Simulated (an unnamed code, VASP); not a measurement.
**Pt2Au in VASP and in the unnamed code**

INCAR

```
SYSTEM = Pt2Au
PREC = Accurate ; ENCUT = 520
EDIFF = 1E-7 ; ISMEAR = -1
SIGMA = 0.1 ; LREAL = .False.
LASPH = .True. ; NELM = 80
ALGO = Normal ; ISIF = 2
LWAVE = .False. ; LCHARG = .False.
LDIPOL = .True. ; IDIPOL = 3
DIPOL = 0.5 0.5 0.500 ; GGA = PE
NBANDS = 22
```

Contents of KPOINTS:

```
Automatic mesh
0
Gamma
  14 10 1
  0 0 0
```

File POSCAR:

```
Pt2Au
1.0
    2.8085470218      0.0000000000      0.0000000000
    0.0000000000      3.9718852888      0.0000000000
    0.0000000000      0.0000000000     18.8085000000
Pt Au
2 1
Direct
    0.0000000000      0.0000000000      0.4299646002
    0.0000000000      0.0000000000      0.5700353923
    0.5000000000      0.5000000000      0.5000000075
```

Input for the unnamed code:

```yaml
crystal:
  lattice:
    - [2.8085470218, 0.0, 0.0]
    - [0.0, 3.9718852888, 0.0]
    - [0.0, 0.0, 18.8085]
  atoms:
    - { symbol: Pt, position: [0.0, 0.0, 0.4299646002] }
    - { symbol: Au, position: [0.5, 0.5, 0.5000000075] }
    - { symbol: Pt, position: [0.0, 0.0, 0.5700353923] }
kpoints:
  mp_grid: { grid: [14, 10, 1] }
scf:
  occupations: { method: fermi_dirac, width: 0.1 }
hamiltonian:
  xc: pbe
  pseudopotentials: { kind: all_electron, lapw: { basis_error: 0.001 } }
output:
  forces: true
  stress: true
  eigenvalues: true
efield:
  axis: 3
  amplitude: 0
  dipole_correction: true
```

Alike in both runs: task single point; functional PBE; k mesh 14 × 10 × 1; occupations fermi-dirac, width 0.1 eV; no spin polarisation.

```csv
,VASP,unnamed code
version,VASP 6.6.1,unnamed code
potentials or method,"VASP PAW PBE potentials, release 64 (Pt, Au), cutoff 520 eV","all-electron LAPW, scalar-relativistic"
```

VASP gave:

* rms of the force components (eV/Å): 0.207

Question: Estimate the unnamed code's values.

Answer: rms of the force components (eV/Å): 0.216.

The unnamed code ran all-electron here, and VASP with PAW potentials.

Spin-orbit coupling is off throughout.

How long it took:

- unnamed code: 5.2 min of wall time on 1 thread of an Intel Xeon Platinum 8375C (Ice Lake), started by `dft run input.yaml --threads 1 --pin off --max-ram 3584MiB --backend cpu --events-out ev --progress --plain --runs-dir out`.

Each run was timed once on a shared host, so it is rough. A time includes anything else that the run computed. The unnamed code was a development build. These times show the scale of the cost.
